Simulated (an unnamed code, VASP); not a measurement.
# SrHgI3 in VASP and in the unnamed code

```
Sr Hg I
1.0
     8.26502    0.00000    0.00000
    -4.13251    7.15771    0.00000
     0.00000    0.00000    6.94261
Sr Hg I
2 2 6
Cartesian
  0.0000 4.7718 5.2070
  4.1325 2.3859 1.7357
  0.0000 0.0000 0.0000
  0.0000 0.0000 3.4713
  4.1325 4.7718 5.2070
  2.0663 1.1930 5.2070
  6.1988 1.1930 5.2070
  0.0000 2.3859 1.7357
  2.0663 5.9648 1.7357
  -2.0663 5.9648 1.7357
```

Alike in both runs: task relaxation of cell and atoms; functional PBE; k mesh 3 × 3 × 4; occupations gaussian, width 0.1 eV; no spin polarisation.

|  | VASP | unnamed code |
| --- | --- | --- |
| version | VASP 6.6.1 | unnamed code |
| potentials or method | VASP PAW PBE potentials, release 64 (Sr_sv, Hg, I) | scalar-relativistic, plane waves, PAW |
| plane-wave cutoff (eV) | 600 | 420 |
| valence electrons in the cell | 86 | 162 |

The unnamed code gave:

```
gap on the k mesh at the Fermi level, each at its own relaxed structure (eV)  : none
relaxed volume (Å³/atom)                                                      : 42.03
relaxed length of the cell vector where the two differ most in proportion (Å) : 9.630
```

Problem. Which values does VASP return?

Solution. gap on the k mesh at the Fermi level, each at its own relaxed structure (eV): none; relaxed volume (Å³/atom): 42.68; relaxed length of the cell vector where the two differ most in proportion (Å): 9.723.

A gap of «none» marks a metal or a gap that the smearing closes. VASP's potentials hold 86 valence electrons a cell and the unnamed code's 162, so a difference there can come from the potentials and not from the codes.

Neither program's run includes spin-orbit coupling.

How long it took:

- unnamed code: 5.7 min of wall time on 1 thread of an Arm Neoverse V1, started by `dft run input.yaml --threads 1 --pin off --max-ram 2560MiB --backend cpu --events-out ev --progress --plain --runs-dir out`.

Each run was timed once on a host shared with other jobs, which can slow it. The unnamed code's time covers its whole relaxation, of 12 steps. The unnamed code was a development build.
